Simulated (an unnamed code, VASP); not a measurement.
**One calculation of WS2, two programs**

INCAR

```
SYSTEM = WS2
ALGO = Normal
EDIFF = 1E-6
EDIFFG = -0.01
ENCUT = 600
GGA = RP
IBRION = 2
ISIF = 3
ISMEAR = 1
LASPH = .TRUE.
LCHARG = .FALSE.
LREAL = .FALSE.
LWAVE = .FALSE.
NELM = 60
NSW = 60
PREC = Accurate
SIGMA = 0.1
```

Contents of KPOINTS:

```
k-points
0
G
  9 9 2
  0 0 0
```

File POSCAR:

```
WS2
1.0
    3.1800000000      0.0000000000      0.0000000000
   -1.5900000000      2.7539607800      0.0000000000
    0.0000000000      0.0000000000     12.5000000000
W S
2 4
Direct
    0.3333333333      0.6666666667      0.2500000000
    0.6666666667      0.3333333333      0.7500000000
    0.3333333333      0.6666666667      0.6250000000
    0.6666666667      0.3333333333      0.1250000000
    0.3333333333      0.6666666667      0.8750000000
    0.6666666667      0.3333333333      0.3750000000
```

Input for the unnamed code:

```yaml
crystal:
  lattice:
    - [3.18, 0.0, 0.0]
    - [-1.59, 2.75396078, 0.0]
    - [0.0, 0.0, 12.5]
  atoms:
    - { symbol: W, position: [0.3333333333333333, 0.6666666666666666, 0.25] }
    - { symbol: W, position: [0.6666666666666666, 0.3333333333333333, 0.75] }
    - { symbol: S, position: [0.3333333333333333, 0.6666666666666666, 0.625] }
    - { symbol: S, position: [0.6666666666666666, 0.3333333333333333, 0.125] }
    - { symbol: S, position: [0.3333333333333333, 0.6666666666666666, 0.875] }
    - { symbol: S, position: [0.6666666666666666, 0.3333333333333333, 0.375] }
kpoints:
  mp_grid:
    grid: [9, 9, 2]
hamiltonian:
  xc: rpbe
  dispersion: none
scf:
  occupations:
    method: cold
relax:
  f_tol: 0.01
  max_steps: 40
  cell: {}
```

Alike in both runs: task relaxation of cell and atoms; functional RPBE; k mesh 9 × 9 × 2; no spin polarisation.

|  | VASP | unnamed code |
| --- | --- | --- |
| version | VASP 6.6.1 | unnamed code |
| potentials or method | VASP PAW PBE potentials, release 64 (W_sv, S) | plane waves, PAW |
| plane-wave cutoff (eV) | 600 | 420 |
| occupations | methfessel-paxton of order 1, width 0.1 eV | cold |
| valence electrons in the cell | 52 | 52 |

The unnamed code gave:

- relaxed volume (Å³/atom): 24.10
- relaxed cell length with the largest relative difference (Å): 16.200

Task: What did VASP give for the same quantities?

Result: Relaxed volume (Å³/atom): 23.64; relaxed cell length with the largest relative difference (Å): 15.894.

VASP's potentials were made for PBE, not for RPBE.

Spin-orbit coupling is off throughout. Noted on VASP's run: the volume moved by over 15 %.
